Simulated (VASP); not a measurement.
A run of VASP 6.6.1:

Contents of INCAR:

```
ALGO = Normal ; EDIFF = 1E-6
EDIFFG = -0.03 ; ENCUT = 600
GGA = PE ; IBRION = 2
ISIF = 8 ; ISMEAR = 1
LASPH = True ; LCHARG = False
LREAL = False ; LWAVE = False
NELM = 100 ; NSW = 80
PREC = Accurate ; SIGMA = 0.1
```

The input KPOINTS:

```
k-points
0
Gamma
  7 7 4
```

The input POSCAR:

```
Y
1.0
    3.6474000000      0.0000000000      0.0000000000
   -1.8237000000      3.1587410578      0.0000000000
    0.0000000000      0.0000000000      5.7306000000
Y
2
Direct
    0.3333330000      0.6666670000      0.2500000000
    0.6666670000      0.3333330000      0.7500000000
```

Potentials or basis: VASP PAW PBE potentials, release 64 (Y_sv).

Launch:

```bash
$ cat potpaw_PBE.64/Y_sv/POTCAR > POTCAR
$ mpirun -np 1 vasp_std > vasp.out
```

Hardware: 1 thread of Intel Xeon 8481C (shared host).

Problem. Estimate the wall time of this run.

Solution. It took 29 s on 1 thread of Intel Xeon 8481C, on a shared host, peak memory 0.22 GiB. Counts: scf iterations 22, k points 24, ion steps 2.
